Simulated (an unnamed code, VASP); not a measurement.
## NaH: VASP beside the unnamed code

```
Na H
1.0
     0.00000    2.59692    2.59692
     2.59692    0.00000    2.59692
     2.59692    2.59692    0.00000
Na H
1 1
Direct
  0.00000 0.00000 0.00000
  0.25000 0.25000 0.25000
```

Alike in both runs: task single point; functional r2SCAN; k mesh 6 × 6 × 6; occupations gaussian, width 0.2 eV; no spin polarisation.

|  | VASP | unnamed code |
| --- | --- | --- |
| version | VASP 6.6.1 | unnamed code |
| potentials or method | VASP PAW PBE potentials, release 64 (Na_pv, H) | plane waves |
| plane-wave cutoff (eV) | 550 | 500 |
| valence electrons in the cell | 8 | 10 |

The unnamed code gave:

```
gap on the k mesh at the Fermi level (eV) : 4.07
pressure (GPa)                            : 0.0
```

Estimate VASP's values.

gap on the k mesh at the Fermi level (eV): 4.07; pressure (GPa): -0.1.

VASP's potentials were made for PBE, not for r2SCAN. VASP's potentials hold 8 valence electrons a cell and the unnamed code's 10, so a difference there can come from the potentials and not from the codes.

Time and hardware:

- unnamed code: 1.2 s of wall time on 4 threads of an Arm Neoverse N1, started by `dft run input.yaml --threads 4 --pin off --max-ram 3686MiB --backend cpu --events-out ev --progress --plain --runs-dir out`.

Each run was timed once on a shared host, so it is rough. A run may also have computed things that aren't shown. The unnamed code was a development build. These times show the scale of the cost.
